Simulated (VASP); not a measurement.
HfS2: single point with PBE+D3(BJ)

System: HfS2, a slab with vacuum.

```
CELL_PARAMETERS angstrom
3.61844 0.00000 0.00000
-1.80922 3.13366 0.00000
0.00000 0.00000 23.32218
ATOMIC_POSITIONS crystal
Hf 0.00000 0.00000 0.25536
Hf 0.66667 0.33333 0.52854
S 0.33333 0.66667 0.31777
S 0.66667 0.33333 0.19295
S 0.00000 0.00000 0.59095
S 0.33333 0.66667 0.46613
```

```yaml
Program: VASP 6.6.1
Task: single point
Functional: PBE
Dispersion: D3(BJ)
Potentials_or_basis: VASP PAW PBE potentials, release 64 (Hf_pv, S)
Cutoff: 400 eV
k_mesh: 9 × 9 × 1
Occupations: gaussian, width 0.05 eV
Spin: no spin polarisation
```

```yaml
Largest_force: 0.097 eV/Å
Band_gap_on_the_k_mesh: 1.15 eV (least direct gap 1.97 eV)
Dispersion_energy_per_atom: -0.264 eV
```

Forces on the atoms (eV/Å):
```
Hf   0.000  0.000  0.038
Hf   0.000  0.000 -0.038
S    0.000  0.000 -0.097
S    0.000  0.000  0.073
S    0.000  0.000 -0.073
S    0.000  0.000  0.097
```

Levels at points of the mesh, in eV from the valence-band top:
```tsv
k point	band 19	band 20	band 21	band 22	band 23	band 24	band 25	band 26
(0.00, 0.00, 0.00)	-0.06	-0.06	0.00	0.00	2.06	2.06	2.06	2.06
```

Run time: 110 s on 1 thread of Intel(R) Xeon(R) Processor (Emerald Rapids), with other jobs on the host, peak memory 0.3 GiB.

Caveat: spin-orbit coupling is left out, which moves the levels of the heavy elements.
